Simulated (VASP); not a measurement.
# Ti (P6/mmm) in VASP: notebook

The runs below take Ti through single point, with PBEsol.

Program: VASP 6.6.1. These are calculated values, not measurements. Logs are shortened: lines on timing, memory, paths and dates and some standing lists are left out, and cuts for length are marked.

### 1 The cell of the first run

It takes space group P6/mmm (No. 191, hexagonal). The conventional cell has a = 4.515 Å, b = 4.515 Å, c = 2.530 Å, α = 90.00°, β = 90.00°, γ = 120.00°. Within 3.3 Å of Ti (site symmetry 6/mmm) lie 14 Ti at 2.53 to 2.90 Å. Within 3.3 Å of Ti (site symmetry -6m2) lie 11 Ti at 2.53 to 2.90 Å.

This isn't the form of Ti at room conditions, which is hcp.

### 2 Single point, PBEsol

File INCAR:

```
  PREC = Accurate
  ENCUT = 550
  EDIFF = 1E-6
  ISMEAR = 0
  SIGMA = 0.15
  LREAL = F
  LASPH = T
  NELM = 300
  ALGO = All
  ISIF = 2
  LWAVE = F
  LCHARG = F
  GGA = PS
  NBANDS = 25
  GGA_COMPAT = F
  ISEARCH = 1
  KPAR = 4
```

File KPOINTS:

```
Automatic mesh
0
Gamma
  12 12 14
```

File POSCAR:

```
Ti
1.0
    4.5149169756      0.0000000000      0.0000000000
   -2.2574584878      3.9100327969      0.0000000000
    0.0000000000      0.0000000000      2.5297000000
Ti
3
Direct
    0.0000000000      0.0000000000      0.0000000000
    0.3333333333      0.6666666667      0.5000000000
    0.6666666667      0.3333333333      0.5000000000
```

Potentials or basis: VASP PAW PBE potentials, release 64 (Ti_sv).

Started as:

```bash
$ cat potpaw_PBE.64/Ti_sv/POTCAR > POTCAR
$ mpirun -np 4 vasp_std > vasp.out
```

OUTCAR:

```text
PREC = Accurate
   ENCUT = 550
   EDIFF = 1E-6
   ISMEAR = 0
   LREAL = F
   LASPH = T
   NELM = 300
   ISIF = 2
   GGA = PS

 ion  position               nearest neighbor table
   1  0.000  0.000  0.000-   2 2.90   3 2.90   2 2.90   3 2.90   3 2.90   3 2.90   2 2.90   2 2.90
                             3 2.90   3 2.90   2 2.90   2 2.90
   2  0.333  0.667  0.500-   3 2.61   3 2.61   3 2.61   1 2.90   1 2.90   1 2.90   1 2.90   1 2.90
                             1 2.90
   3  0.667  0.333  0.500-   2 2.61   2 2.61   2 2.61   1 2.90   1 2.90   1 2.90   1 2.90   1 2.90
                             1 2.90

  LATTYP: Found a hexagonal cell.
 ALAT       =     4.5149169756
 C/A-ratio  =     0.5602982322

  Lattice vectors:

 A1 = (   4.5149169756,   0.0000000000,   0.0000000000)
 A2 = (  -2.2574584878,   3.9100327969,   0.0000000000)
 A3 = (   0.0000000000,   0.0000000000,   2.5297000000)

Analysis of symmetry for initial positions (statically):
=====================================================================
 Subroutine PRICEL returns:
 Original cell was already a primitive cell.

 Routine SETGRP: Setting up the symmetry group for a
 hexagonal supercell.

 Subroutine GETGRP returns: Found 24 space group operations
 (whereof 24 operations were pure point group operations)
 out of a pool of 24 trial point group operations.

The static configuration has the point symmetry D_6h.

Analysis of symmetry for dynamics (positions and initial velocities):
=====================================================================
 Subroutine PRICEL returns:
 Original cell was already a primitive cell.

 Routine SETGRP: Setting up the symmetry group for a
 hexagonal supercell.

 Subroutine GETGRP returns: Found 24 space group operations
 (whereof 24 operations were pure point group operations)
 out of a pool of 24 trial point group operations.

The dynamic configuration has the point symmetry D_6h.

 Subroutine INISYM returns: Found 24 space group operations
 (whereof 24 operations are pure point group operations),
 and found     1 'primitive' translations

----------------------------------------------------------------------------------------

                                     Primitive cell

  volume of cell :      44.6580

[... 78 lines left out ...]
   NGX,Y,Z   is equivalent  to a cutoff of  13.26, 13.26, 13.14 a.u.
   NGXF,Y,Z  is equivalent  to a cutoff of  26.51, 26.51, 26.29 a.u.
 SYSTEM =  unknown system
   PREC   = accura    normal or accurate (medium, high low for compatibility)
   ISTART =      0    job   : 0-new  1-cont  2-samecut
   ICHARG =      2    charge: 1-file 2-atom 10-const
   ISPIN  =      1    spin polarized calculation?
   LNONCOLLINEAR =      F non collinear calculations
   LSORBIT =      F    spin-orbit coupling
   LASPH  =      T    aspherical Exc in radial PAW
   ENCUT  =  550.0 eV  40.42 Ry    6.36 a.u.   8.63  8.63  4.84*2*pi/ulx,y,z
   NELM   =    300;   NELMIN=  2; NELMDL= -5     # of ELM steps
   EDIFF  = 0.1E-05   stopping-criterion for ELM
   LREAL  =      F    real-space projection
[... 7 lines left out ...]
   TEBEG  =    0.0;   TEEND  =   0.0 temperature during run
   PSTRESS=    0.0 pullay stress
   NELECT =      36.0000    total number of electrons
   NUPDOWN=      -1.0000    fix difference up-down
   EMIN   =  10.00;   EMAX   =-10.00  energy-range for DOS
   EFERMI =   0.00;   METHOD = LEGACY
   ISMEAR =     0;   SIGMA  =   0.15  broadening in eV -4-tet -1-fermi 0-gaus
   EFERMI_NEDOS =   21; number of points for ismear=-14 and -15
   IALGO  =     58    algorithm
   IMIX   =      4    mixing-type and parameters
     AMIX     =   0.40;   BMIX     =  1.00
     AMIX_MAG =   1.60;   BMIX_MAG =  1.00
  volume/ion in A,a.u.               =      14.89       100.46
  Fermi-wavevector in a.u.,A,eV,Ry     =   1.523617  2.879219 31.584702  2.321410
  Thomas-Fermi vector in A             =   2.632036
   LORBIT       =      0    0 simple, 1 ext, 2 COOP (PROOUT), +10 PAW based schemes
   GGA     = PS    functional components
   LHFCALC =     F    Hartree Fock is set to
   AEXX    =    0.0000 exact exchange contribution
   IVDW    =     0    specifies the selected vdW correction
   LEPSILON=     F    determine dielectric tensor
   LRPA    =     F    only Hartree local field effects (RPA)
 non-spin polarized calculation
 Gauss-broadening in eV      SIGMA  =   0.15
  energy-cutoff  :      550.00
  volume of cell :       44.66
 maximum number of plane-waves:      1336
 NGX is ok and might be reduce to    36

 number of electron      36.0000016 magnetization

 Free energy of the ion-electron system (eV)
  ---------------------------------------------------
  ext. energy  EPLUGINS =         0.00000000
  ---------------------------------------------------
  free energy    TOTEN  =       -24.66271213 eV

  energy without entropy =      -24.60700330  energy(sigma->0) =      -24.63485772

 E-fermi :   9.6890     XC(G=0): -12.3888

 val. band max:        9.6870566309   @ k =   0.4167   0.0833   0.1429
 cond. band min:       9.6881169082   @ k =   0.4167  -0.0000   0.1429
 fundamental gap:      0.0010602773
 Fermi energy:         9.6890017985

 k-point     1 :       0.0000    0.0000    0.0000
  band No.  band energies     occupation
      1     -46.5305      2.00000
      2     -46.3256      2.00000
      3     -46.1710      2.00000
      4     -22.9757      2.00000
      5     -22.9757      2.00000
      6     -22.9755      2.00000
[... 661 lines left out ...]
     24      12.2771      0.00000
     25      13.4032      0.00000

 [... further k-points ...]

------------------------ aborting loop because EDIFF is reached ----------------------------------------

  FORCE on cell =-STRESS in cart. coord.  units (eV):
  Direction    XX          YY          ZZ          XY          YZ          ZX
  --------------------------------------------------------------------------------------
  -------------------------------------------------------------------------------------
  Total        2.5473216      2.5473216      7.2883708      0.0000000      0.0000000      0.0000000
  in kB       91.3892628     91.3892628    261.4820329      0.0000000      0.0000000      0.0000000
  external PRESSURE =     148.0868528 kB  Pullay stress =       0.0000000 kB

 VOLUME and BASIS-vectors are now :
 -----------------------------------------------------------------------------
  energy-cutoff  :      550.00
  volume of cell :       44.66
      direct lattice vectors                 reciprocal lattice vectors
     4.514916976  0.000000000  0.000000000     0.221488015  0.127876165  0.000000000
    -2.257458488  3.910032797  0.000000000     0.000000000  0.255752330  0.000000000
     0.000000000  0.000000000  2.529700000     0.000000000  0.000000000  0.395303791

 POSITION                                       TOTAL-FORCE (eV/Angst)
 -----------------------------------------------------------------------------------
      0.00000      0.00000      0.00000         0.000000      0.000000      0.000000
     -0.00000      2.60669      1.26485        -0.000000      0.000000     -0.000000
      2.25746      1.30334      1.26485         0.000000     -0.000000      0.000000
 -----------------------------------------------------------------------------------
    total drift:                                0.000000      0.000000     -0.000000

  FREE ENERGIE OF THE ION-ELECTRON SYSTEM (eV)
  ---------------------------------------------------
  free  energy   TOTEN  =       -24.6627121305 eV

  energy  without entropy=      -24.6069931999  energy(sigma->0) =      -24.63485267
```

It took 34 s on 4 MPI ranks of Intel Xeon 6975P-C (Granite Rapids), shared host; peak memory 0.41 GiB.

What came out:

* Free energy: -24.6627 eV
* Pressure: 14.8 GPa
* Band gap on the k mesh: zero (bands 18 and 19 overlap by 0.56 eV)

Stress tensor (GPa, compression positive):
```
 9.14  0.00  0.00
 0.00  9.14  0.00
 0.00  0.00 26.15
```

Levels at points of the mesh, in eV from the Fermi level:
```
           k point  band 14  band 15  band 16  band 17  band 18  band 19  band 20  band 21  band 22  band 23
(0.00, 0.00, 0.00)    -2.13    -0.78    -0.78    -0.71    -0.71    -0.46     0.18     1.43     1.43     2.93
(0.50, 0.00, 0.00)    -3.61    -2.91    -0.76    -0.65    -0.50    -0.14     0.11     1.23     2.20     3.07
(0.00, 0.00, 0.50)    -2.50    -1.84    -1.84    -1.53    -0.92     0.80     0.80     1.75     1.75     3.49
(0.50, 0.00, 0.50)    -2.21    -2.15    -1.38    -0.58    -0.14     0.31     1.30     1.46     1.82     2.68
```

Caveat: the stress differs along the axes, from 9 to 26 GPa; the PAW data sets were made with another functional, which shifts forces and pressure a little.

### 3 Single point, PBEsol

This run uses another cell than the first one, of 14.92 Å³/atom.

File INCAR:

```
PREC     = Accurate       # precision mode
ENCUT    = 550            # plane-wave cutoff, eV
EDIFF    = 1E-6           # SCF threshold, eV
ISMEAR   = 0              # smearing method
SIGMA    = 0.15           # smearing width, eV
LREAL    = F              # projectors in reciprocal space
LASPH    = T              # aspherical terms in the spheres
NELM     = 300            # most SCF steps
ALGO     = All            # electronic algorithm
ISIF     = 2              # what is computed and relaxed
LWAVE    = F              # write WAVECAR
LCHARG   = F              # write CHGCAR
GGA      = PS             # functional
NBANDS   = 25             # bands
GGA_COMPAT= F            
ISEARCH  = 1            
KPAR     = 4
```

KPOINTS is that of step 2.

File POSCAR:

```
Ti
1.0
    4.4607000000      0.0000000000      0.0000000000
   -2.2303500000      3.8630795187      0.0000000000
    0.0000000000      0.0000000000      2.5968000000
Ti
3
Direct
    0.0000000000      0.0000000000      0.0000000000
    0.3333333333      0.6666666667      0.5000000000
    0.6666666667      0.3333333333      0.5000000000
```

Potentials or basis: VASP PAW PBE potentials, release 64 (Ti_sv).

Started as:

```bash
$ cat potpaw_PBE.64/Ti_sv/POTCAR > POTCAR
$ mpirun -np 4 vasp_std > vasp.out
```

Run time: 2.2 min. Hardware: 4 MPI ranks of Intel Xeon Platinum 8259CL at 2.50GHz (Skylake/Cascade Lake), shared host; peak memory 0.41 GiB.

The run converged. Its results:

```yaml
Free_energy: -24.7929 eV
Pressure: 14.3 GPa
Band_gap_on_the_k_mesh: zero (bands 18 and 19 overlap by 0.42 eV)
```

Stress tensor (GPa, compression positive):
```
 9.15  0.00  0.00
 0.00  9.15  0.00
 0.00  0.00 24.48
```

Levels at points of the mesh, in eV from the Fermi level:
| k point | band 15 | band 16 | band 17 | band 18 | band 19 | band 20 | band 21 | band 22 |
| --- | --- | --- | --- | --- | --- | --- | --- | --- |
| (0.00, 0.00, 0.00) | -0.73 | -0.73 | -0.64 | -0.64 | -0.26 | 0.43 | 1.47 | 1.47 |
| (0.50, 0.00, 0.00) | -2.91 | -0.64 | -0.53 | -0.48 | -0.07 | 0.33 | 1.40 | 1.81 |
| (0.00, 0.00, 0.50) | -1.85 | -1.85 | -1.76 | -1.19 | 0.98 | 0.98 | 1.67 | 1.67 |
| (0.50, 0.00, 0.50) | -2.08 | -1.37 | -0.58 | -0.34 | 0.34 | 1.16 | 1.41 | 1.66 |

Caveat: the stress differs along the axes, from 9 to 24 GPa; the PAW data sets were made with another functional, which shifts forces and pressure a little.

### 4 Single point, PBEsol

This run uses another cell than the first one, of 15.87 Å³/atom.

File INCAR:

```
SYSTEM = Ti
  PREC = Accurate
  ENCUT = 550
  EDIFF = 1E-6
  ISMEAR = 0
  SIGMA = 0.15
  LREAL = .False.
  LASPH = .True.
  NELM = 300
  ALGO = All
  ISIF = 2
  LWAVE = .False.
  LCHARG = .False.
  GGA = PS
  NBANDS = 25
  GGA_COMPAT = .False.
  ISEARCH = 1
  KPAR = 4
```

File KPOINTS:

```
regular mesh
0
Gamma
  12 12 14
  0 0 0
```

File POSCAR:

```
Ti
1.0
    4.3795000000      0.0000000000      0.0000000000
   -2.1897500000      3.7927582559      0.0000000000
    0.0000000000      0.0000000000      2.8655000000
Ti
3
Direct
    0.0000000000      0.0000000000      0.0000000000
    0.3333333333      0.6666666667      0.5000000000
    0.6666666667      0.3333333333      0.5000000000
```

Started as:

```bash
$ cat potpaw_PBE.64/Ti_sv/POTCAR > POTCAR
$ mpirun -np 4 vasp_std > vasp.out
```

It took 77 s on 4 MPI ranks of AMD EPYC 7R13 (Zen 3), shared host; peak memory 0.42 GiB.

It converged, with:

```yaml
Free_energy: -24.9959 eV
Pressure: 4.3 GPa
Band_gap_on_the_k_mesh: zero (bands 18 and 19 overlap by 0.57 eV)
```

Stress tensor (GPa, compression positive):
```
 7.71  0.00  0.00
 0.00  7.71  0.00
 0.00  0.00 -2.43
```

Levels at points of the mesh, in eV from the Fermi level:
```csv
k point,band 16,band 17,band 18,band 19,band 20,band 21
"(0.00, 0.00, 0.00)",-0.66,-0.56,-0.56,0.27,1.03,1.41
"(0.50, 0.00, 0.00)",-0.53,-0.36,-0.32,0.13,0.59,0.83
"(0.00, 0.00, 0.50)",-2.02,-1.83,-1.83,1.28,1.28,1.31
"(0.50, 0.00, 0.50)",-1.35,-0.98,-0.76,0.36,0.75,1.01
```

Caveat: the stress differs along the axes, from -2 to 8 GPa; the PAW data sets were made with another functional, which shifts forces and pressure a little.

### 5 Single point, PBEsol

This run uses another cell than the first one, of 18.48 Å³/atom.

File INCAR:

```
PREC = Accurate
ENCUT = 550
EDIFF = 1E-6
ISMEAR = 0
SIGMA = 0.15
LREAL = F
LASPH = T
NELM = 300
ALGO = All
ISIF = 2
LWAVE = F
LCHARG = F
GGA = PS
NBANDS = 25
GGA_COMPAT = F
ISEARCH = 1
KPAR = 4
```

File KPOINTS:

```
regular mesh
0
Gamma
  12 12 14
```

File POSCAR:

```
Ti
1.0
    4.5691000000      0.0000000000      0.0000000000
   -2.2845500000      3.9569566724      0.0000000000
    0.0000000000      0.0000000000      3.0669000000
Ti
3
Direct
    0.0000000000      0.0000000000      0.0000000000
    0.3333333333      0.6666666667      0.5000000000
    0.6666666667      0.3333333333      0.5000000000
```

Started as:

```bash
$ cat potpaw_PBE.64/Ti_sv/POTCAR > POTCAR
$ mpirun -np 4 vasp_std > vasp.out
```

It took 55 s on 4 MPI ranks of Intel Xeon 6975P-C (Granite Rapids), shared host; peak memory 0.47 GiB.

Results (log left out):

```
Free energy            : -24.7231 eV
Pressure               : -11.1 GPa
Band gap on the k mesh : zero (bands 18 and 19 overlap by 0.50 eV)
```

Stress tensor (GPa, compression positive):
```
 -7.23   0.00   0.00
  0.00  -7.23   0.00
  0.00   0.00 -18.83
```

Levels at points of the mesh, in eV from the Fermi level:
```csv
k point,band 15,band 16,band 17,band 18,band 19,band 20,band 21,band 22
"(0.00, 0.00, 0.00)",-0.61,-0.61,-0.49,-0.49,0.36,1.00,1.23,1.23
"(0.50, 0.00, 0.00)",-2.43,-0.38,-0.20,-0.18,0.21,0.39,0.79,1.26
"(0.00, 0.00, 0.50)",-1.86,-1.86,-1.49,-1.49,1.01,1.01,1.23,1.23
"(0.50, 0.00, 0.50)",-1.44,-1.05,-0.92,-0.77,0.39,0.54,0.62,0.84
```

Caveat: the stress differs along the axes, from -19 to -7 GPa; the PAW data sets were made with another functional, which shifts forces and pressure a little.

### 6 The runs side by side

```csv
cell,gap on the mesh (eV),pressure (GPa)
"a = 4.515, b = 4.515, c = 2.530 Å, angles 90.0, 90.0, 120.0°, 3 atoms",none,14.8
"a = 4.461, b = 4.461, c = 2.597 Å, angles 90.0, 90.0, 120.0°, 3 atoms",none,14.3
"a = 4.380, b = 4.380, c = 2.865 Å, angles 90.0, 90.0, 120.0°, 3 atoms",none,4.3
"a = 4.569, b = 4.569, c = 3.067 Å, angles 90.0, 90.0, 120.0°, 3 atoms",none,-11.1
```

Alike in all rows: task single point; level PBEsol; potentials or basis VASP PAW PBE potentials, release 64 (Ti_sv); no spin polarisation; k mesh 12 × 12 × 14; cutoff (eV) 550; smearing gaussian 0.15 eV.

Caveats: the PAW data sets were made with another functional, which shifts forces and pressure a little; the stress differs along the axes, from 9 to 26 GPa (at least some runs); the stress differs along the axes, from 9 to 24 GPa (at least some runs); the stress differs along the axes, from -2 to 8 GPa (at least some runs); the stress differs along the axes, from -19 to -7 GPa (at least some runs).

Total energies depend on the potentials used, so only differences within one code and one set of settings carry meaning.

The gap in the log of VASP goes by the Fermi energy; the results here count the filled bands.